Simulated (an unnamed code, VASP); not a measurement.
# Mg12H in VASP and in the unnamed code

```xyz
13
Lattice="6.4688 0.0000 0.0000 -4.8516 8.4032 0.0000 0.0000 0.0000 5.2527" Properties=species:S:1:pos:R:3 pbc="T T T"
Mg   -0.0178    1.8516    1.3509
Mg    1.6246    0.9417    3.9554
Mg   -1.6272    4.6601    1.3419
Mg   -0.0108    3.7345    3.9650
Mg   -3.1935    7.5084    1.2948
Mg   -1.6196    6.5240    3.9620
Mg    3.2515    1.8753    1.3216
Mg    4.8459    0.9284    3.9616
Mg    1.6224    4.5925    1.3087
Mg    3.2369    3.7327    3.9610
Mg   -0.0508    7.5104    1.3001
Mg    1.6125    6.5245    3.9082
H     1.6117    6.5254    1.8465
```

Alike in both runs: functional PBEsol; k mesh 3 × 2 × 3; occupations fermi-dirac, width 0.1 eV; no spin polarisation.

The unnamed code relaxed the structure, and its values are those at the end. VASP's run is a single point on that final structure, the one shown.

```csv
,VASP,unnamed code
version,VASP 6.6.1,unnamed code
potentials or method,"VASP PAW PBE potentials, release 64 (Mg, H)","scalar-relativistic, plane waves, PAW"
plane-wave cutoff (eV),520,420
valence electrons in the cell,25,121
```

|  | VASP | unnamed code | unnamed code less VASP |
| --- | --- | --- | --- |
| rms of the force components (eV/Å) | 0.006 | 0.006 | -0.0001 |

VASP's potentials were made for PBE, not for PBEsol. With one functional, cell and mesh, what is left measures potentials, basis and numerics. VASP's potentials hold 25 valence electrons a cell and the unnamed code's 121, so a difference there can come from the potentials and not from the codes.

The k mesh is coarse, so the values compare programs but aren't converged.

Cost of the runs:

|  | VASP | unnamed code |
| --- | --- | --- |
| wall time | not given | 41 s |
| run on | 1 core | 2 threads |
| processor | Intel Xeon 8481C | Arm Neoverse N1 |
| launch command | `mpirun -np 1 vasp_std > vasp.out` | `dft run input.yaml --threads 2 --pin off --max-ram 5120MiB --backend cpu --events-out ev --progress --plain --runs-dir out` |

Each run was timed once on a shared host, so it is rough. The unnamed code's time covers its whole relaxation, of 4 steps. The unnamed code was a development build. These times show the scale of the cost.
